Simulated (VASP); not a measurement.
Runs of VASP 6.6.1 on Bi. The structure is that of space group Fd-3m (No. 227), or close to it. The cells are those of the table. This isn't the form of Bi at room conditions, which is rhombohedral.

| cell | gap on the mesh (eV) | pressure (GPa) |
| --- | --- | --- |
| a = 4.348 Å, angles 60.0°, 2 atoms | none | 39.0 |
| a = 4.754 Å, angles 60.0°, 2 atoms | none | (a) |
| a = 4.560 Å, angles 60.0°, 2 atoms | none | 19.1 |
| a = 3.698 Å, angles 60.0°, 2 atoms | none | (b) |
| a = 4.112 Å, angles 60.0°, 2 atoms | none | 78.1 |

Alike in all rows: task single point; level LDA; potentials or basis VASP PAW LDA potentials, release 64 (Bi_d); no spin polarisation; k mesh 11 × 11 × 11; cutoff (eV) 500; smearing fermi-dirac 0.08 eV.

Question: Fill in the values left out.

Answer: (a) 8.2; (b) 243.0.

Caveats: the cell stands under pressure; spin-orbit coupling is left out, which moves the levels of the heavy elements.

A k mesh can miss the band edges, and the runs leave out spin-orbit coupling on Bi.

A gap of «none» marks levels without a gap at the run's occupations.

Cost: 5 timed runs behind this (LDA single point; inputs of 2 atoms) needed 29 to 42 s of wall time each (median 31 s), on one MPI rank of Intel Xeon (Emerald Rapids) or Intel Xeon 8481C. Launch command: `mpirun -np 1 vasp_std > vasp.out`. The hosts were shared with other jobs.
